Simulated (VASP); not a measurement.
# C (Fd-3m) in VASP: a series of runs

The runs below take C through single point, relaxation of cell and atoms, with PBE.

Everything below comes from runs of VASP 6.6.1. Logs are shortened: lines on timing, memory, paths and dates and some standing lists are left out, and cuts for length are marked.

## Step 1: The cell of the first run

It takes space group Fd-3m (No. 227, cubic). Conventional cell: a = 4.365 Å, b = 4.365 Å, c = 4.365 Å, α = 90.00°, β = 90.00°, γ = 90.00°. Within 1.3 Å of C (site symmetry -3m) lie 2 C at 0.95 Å. C (site symmetry -43m) has 4 C at 0.95 Å within 1.3 Å.

The cell was generated, and may not be a known phase.

## Step 2: Single point, PBE, collinear spin

INCAR reads:

```
SYSTEM = C
PREC = Accurate ; ENCUT = 600
EDIFF = 1E-6 ; ISMEAR = 0
SIGMA = 0.1 ; LREAL = .FALSE.
LASPH = .TRUE. ; NELM = 200
ALGO = Normal ; ISIF = 2
LWAVE = .FALSE. ; LCHARG = .FALSE.
ISPIN = 2 ; MAGMOM = 1 1 1 1 1 1
LORBIT = 11 ; GGA = PE
NBANDS = 25 ; GGA_COMPAT = .FALSE.
```

KPOINTS reads:

```
Automatic mesh
0
G
  6 6 6
  0 0 0
```

POSCAR reads:

```
C
1.0
    0.0000000000      2.1827137200      2.1827137200
    2.1827137200      0.0000000000      2.1827137200
    2.1827137200      2.1827137200      0.0000000000
C
6
Direct
    0.6250000000      0.6250000000      0.6250000000
    0.6250000000      0.6250000000      0.1250000000
    0.6250000000      0.1250000000      0.6250000000
    0.1250000000      0.6250000000      0.6250000000
    0.7500000000      0.7500000000      0.7500000000
    0.5000000000      0.5000000000      0.5000000000
```

Potentials or basis: VASP PAW PBE potentials, release 64 (C).

Launch:

```
> cat potpaw_PBE.64/C/POTCAR > POTCAR
> mpirun -np 1 vasp_std > vasp.out
```

OUTCAR:

```text
SYSTEM = C
   PREC = Accurate
   ENCUT = 600
   EDIFF = 1E-6
   ISMEAR = 0
   LREAL = .FALSE.
   LASPH = .TRUE.
   NELM = 200
   ISIF = 2
   ISPIN = 2
   LORBIT = 11
   GGA = PE

 ion  position               nearest neighbor table
   1  0.625  0.625  0.625-   5 0.95   6 0.95   4 1.54   2 1.54   3 1.54   2 1.54   3 1.54   4 1.54

   2  0.625  0.625  0.125-   5 0.95   6 0.95   1 1.54   1 1.54   3 1.54   4 1.54   3 1.54   4 1.54

   3  0.625  0.125  0.625-   5 0.95   6 0.95   1 1.54   2 1.54   1 1.54   2 1.54   4 1.54   4 1.54
[... 5 lines left out ...]
   6  0.500  0.500  0.500-   2 0.95   3 0.95   4 0.95   1 0.95   5 1.89   5 1.89   5 1.89   5 1.89

 -----------------------------------------------------------------------------
|                                                                             |
|           W    W    AA    RRRRR   N    N  II  N    N   GGGG   !!!           |
|           W    W   A  A   R    R  NN   N  II  NN   N  G    G  !!!           |
|           W    W  A    A  R    R  N N  N  II  N N  N  G       !!!           |
|           W WW W  AAAAAA  RRRRR   N  N N  II  N  N N  G  GGG   !            |
|           WW  WW  A    A  R   R   N   NN  II  N   NN  G    G                |
|           W    W  A    A  R    R  N    N  II  N    N   GGGG   !!!           |
|                                                                             |
|     The distance between some ions is very small. Please check the          |
|     nearest-neighbor list in the OUTCAR file.                               |
|     I HOPE YOU KNOW WHAT YOU ARE DOING!                                     |
|                                                                             |
 -----------------------------------------------------------------------------

  LATTYP: Found a face centered cubic cell.
 ALAT       =     4.3654274400

  Lattice vectors:

 A1 = (   0.0000000000,   2.1827137200,   2.1827137200)
 A2 = (   2.1827137200,   0.0000000000,   2.1827137200)
 A3 = (   2.1827137200,   2.1827137200,   0.0000000000)

Analysis of symmetry for initial positions (statically):
=====================================================================
 Subroutine PRICEL returns:
 Original cell was already a primitive cell.

 Routine SETGRP: Setting up the symmetry group for a
 face centered cubic supercell.

 Subroutine GETGRP returns: Found 48 space group operations
 (whereof 24 operations were pure point group operations)
 out of a pool of 48 trial point group operations.

The static configuration has the point symmetry T_d .
 The point group associated with its full space group is O_h .

Analysis of symmetry for dynamics (positions and initial velocities):
=====================================================================
 Subroutine PRICEL returns:
 Original cell was already a primitive cell.

 Routine SETGRP: Setting up the symmetry group for a
 face centered cubic supercell.

 Subroutine GETGRP returns: Found 48 space group operations
 (whereof 24 operations were pure point group operations)
 out of a pool of 48 trial point group operations.

The dynamic configuration has the point symmetry T_d .
 The point group associated with its full space group is O_h .

Analysis of structural, dynamic, and magnetic symmetry:
=====================================================================
 Subroutine PRICEL returns:
 Original cell was already a primitive cell.

 Routine SETGRP: Setting up the symmetry group for a
 face centered cubic supercell.

 Subroutine GETGRP returns: Found 48 space group operations
 (whereof 24 operations were pure point group operations)
 out of a pool of 48 trial point group operations.

The overall configuration has the point symmetry T_d .
 The point group associated with its full space group is O_h .

 Subroutine INISYM returns: Found 48 space group operations
 (whereof 24 operations are pure point group operations),
 and found     1 'primitive' translations

----------------------------------------------------------------------------------------

                                     Primitive cell

  volume of cell :      20.7979

  direct lattice vectors                    reciprocal lattice vectors
     0.000000000  2.182713720  2.182713720    -0.229072643  0.229072643  0.229072643
     2.182713720  0.000000000  2.182713720     0.229072643 -0.229072643  0.229072643
     2.182713720  2.182713720  0.000000000     0.229072643  0.229072643 -0.229072643

  length of vectors
     3.086823346  3.086823346  3.086823346     0.396765456  0.396765456  0.396765456

[... 70 lines left out ...]
   PREC   = accura    normal or accurate (medium, high low for compatibility)
   ISTART =      0    job   : 0-new  1-cont  2-samecut
   ICHARG =      2    charge: 1-file 2-atom 10-const
   ISPIN  =      2    spin polarized calculation?
   LNONCOLLINEAR =      F non collinear calculations
   LSORBIT =      F    spin-orbit coupling
   LASPH  =      T    aspherical Exc in radial PAW
   ENCUT  =  600.0 eV  44.10 Ry    6.64 a.u.   6.17  6.17  6.17*2*pi/ulx,y,z
   NELM   =    200;   NELMIN=  2; NELMDL= -5     # of ELM steps
   EDIFF  = 0.1E-05   stopping-criterion for ELM
   LREAL  =      F    real-space projection
   EDIFFG = 0.1E-04   stopping-criterion for IOM
   NSW    =      0    number of steps for IOM
   IBRION =     -1    ionic relax: 0-MD 1-quasi-New 2-CG
   NFREE  =      0    steps in history (QN), initial steepest desc. (CG)
   ISIF   =      2    stress and relaxation
   ISYM   =      2    0-nonsym 1-usesym 2-fastsym
   POTIM  = 0.5000    time-step for ionic-motion
   TEBEG  =    0.0;   TEEND  =   0.0 temperature during run
   PSTRESS=    0.0 pullay stress
   NELECT =      24.0000    total number of electrons
   NUPDOWN=      -1.0000    fix difference up-down
   EMIN   =  10.00;   EMAX   =-10.00  energy-range for DOS
   EFERMI =   0.00;   METHOD = LEGACY
   ISMEAR =     0;   SIGMA  =   0.10  broadening in eV -4-tet -1-fermi 0-gaus
   EFERMI_NEDOS =   21; number of points for ismear=-14 and -15
   IALGO  =     38    algorithm
   IMIX   =      4    mixing-type and parameters
     AMIX     =   0.40;   BMIX     =  1.00
     AMIX_MAG =   1.60;   BMIX_MAG =  1.00
  volume/ion in A,a.u.               =       3.47        23.39
  Fermi-wavevector in a.u.,A,eV,Ry     =   1.717138  3.244920 40.117622  2.948562
  Thomas-Fermi vector in A             =   2.794193
   LORBIT       =     11    0 simple, 1 ext, 2 COOP (PROOUT), +10 PAW based schemes
   GGA     = PE    functional components
   LHFCALC =     F    Hartree Fock is set to
   AEXX    =    0.0000 exact exchange contribution
   IVDW    =     0    specifies the selected vdW correction
   LEPSILON=     F    determine dielectric tensor
   LRPA    =     F    only Hartree local field effects (RPA)
 spin polarized calculation
 Gauss-broadening in eV      SIGMA  =   0.10
  energy-cutoff  :      600.00
  volume of cell :       20.80
 maximum number of plane-waves:       725
 NGX is ok and might be reduce to    28

 number of electron      23.9999998 magnetization      -0.0023241

 number of electron      23.9999998 magnetization       0.0002624

 Free energy of the ion-electron system (eV)
  ---------------------------------------------------
  ext. energy  EPLUGINS =         0.00000000
  ---------------------------------------------------
  free energy    TOTEN  =        69.22360364 eV

  energy without entropy =       69.23583779  energy(sigma->0) =       69.22972072

 E-fermi :  20.4384     XC(G=0): -14.8836

 val. band max:       19.9635235770   @ k =   0.0000   0.0000   0.0000
 cond. band min:      20.4412978693   @ k =   0.3333   0.3333   0.0000
 fundamental gap:      0.4777742923
 Fermi energy:        20.4383797140

 spin component 1

 k-point     1 :       0.0000    0.0000    0.0000
  band No.  band energies     occupation
      1     -14.5732      1.00000
      2      -8.3120      1.00000
      3      -4.5320      1.00000
      4      -4.5320      1.00000
      5      -4.5320      1.00000
      6       0.3410      1.00000
[... 421 lines left out ...]
     23      41.1201      0.00000
     24      41.1201      0.00000
 Fermi energy:        20.4383797140

 spin component 2

 k-point     1 :       0.0000    0.0000    0.0000
  band No.  band energies     occupation
      1     -14.5732      1.00000
      2      -8.3120      1.00000
      3      -4.5319      1.00000
      4      -4.5319      1.00000
      5      -4.5319      1.00000
      6       0.3411      1.00000
[... 421 lines left out ...]
     23      41.1202      0.00000
     24      41.1202      0.00000
 [bands above 24 left out]

------------------------ aborting loop because EDIFF is reached ----------------------------------------

  FORCE on cell =-STRESS in cart. coord.  units (eV):
  Direction    XX          YY          ZZ          XY          YZ          ZX
  --------------------------------------------------------------------------------------
  -------------------------------------------------------------------------------------
  Total      216.0792342    216.0792342    216.0792342     -0.0000000     -0.0000000      0.0000000
  in kB    16645.7467851  16645.7467851  16645.7467851     -0.0000000     -0.0000000      0.0000000
  external PRESSURE =   16645.7467851 kB  Pullay stress =       0.0000000 kB

 VOLUME and BASIS-vectors are now :
 -----------------------------------------------------------------------------
  energy-cutoff  :      600.00
  volume of cell :       20.80
      direct lattice vectors                 reciprocal lattice vectors
     0.000000000  2.182713720  2.182713720    -0.229072643  0.229072643  0.229072643
     2.182713720  0.000000000  2.182713720     0.229072643 -0.229072643  0.229072643
     2.182713720  2.182713720  0.000000000     0.229072643  0.229072643 -0.229072643

 POSITION                                       TOTAL-FORCE (eV/Angst)
 -----------------------------------------------------------------------------------
      2.72839      2.72839      2.72839         0.000000      0.000000     -0.000000
      1.63704      1.63704      2.72839         0.000000      0.000000     -0.000000
      1.63704      2.72839      1.63704         0.000000      0.000000     -0.000000
      2.72839      1.63704      1.63704         0.000000      0.000000     -0.000000
      3.27407      3.27407      3.27407        -0.000000     -0.000000     -0.000000
      2.18271      2.18271      2.18271         0.000000      0.000000      0.000000
 -----------------------------------------------------------------------------------
    total drift:                                0.000000      0.000000      0.000000

  FREE ENERGIE OF THE ION-ELECTRON SYSTEM (eV)
  ---------------------------------------------------
  free  energy   TOTEN  =        69.2236036446 eV

  energy  without entropy=       69.2358377930  energy(sigma->0) =       69.22972072

 total charge

# of ion       s       p       d       tot
------------------------------------------
    1        1.282   2.777   0.000   4.059
    2        1.282   2.777   0.000   4.059
    3        1.282   2.777   0.000   4.059
    4        1.282   2.777   0.000   4.059
    5        1.487   3.909   0.000   5.396
    6        1.487   3.909   0.000   5.396
--------------------------------------------------
tot          8.101  18.927   0.000  27.027

 magnetization (x)

# of ion       s       p       d       tot
------------------------------------------
    1        0.000   0.000   0.000   0.000
    2        0.000   0.000   0.000   0.000
    3        0.000   0.000   0.000   0.000
    4        0.000   0.000   0.000   0.000
    5        0.000   0.000   0.000   0.000
    6        0.000   0.000   0.000   0.000
--------------------------------------------------
tot          0.000   0.000   0.000   0.000
```

It took 31 s on 1 thread of Intel Xeon 8481C, shared host; peak memory 0.17 GiB.

The run converged, but its numbers aren't listed here, since they failed a check.

Caveat: the k points lie up to 0.42 Å⁻¹ apart, too coarse for converged energies and pressures of a metal; atoms lie so close that the PAW spheres overlap strongly, which falsifies energies and pressures.

(Continued in part 2 of 2.)
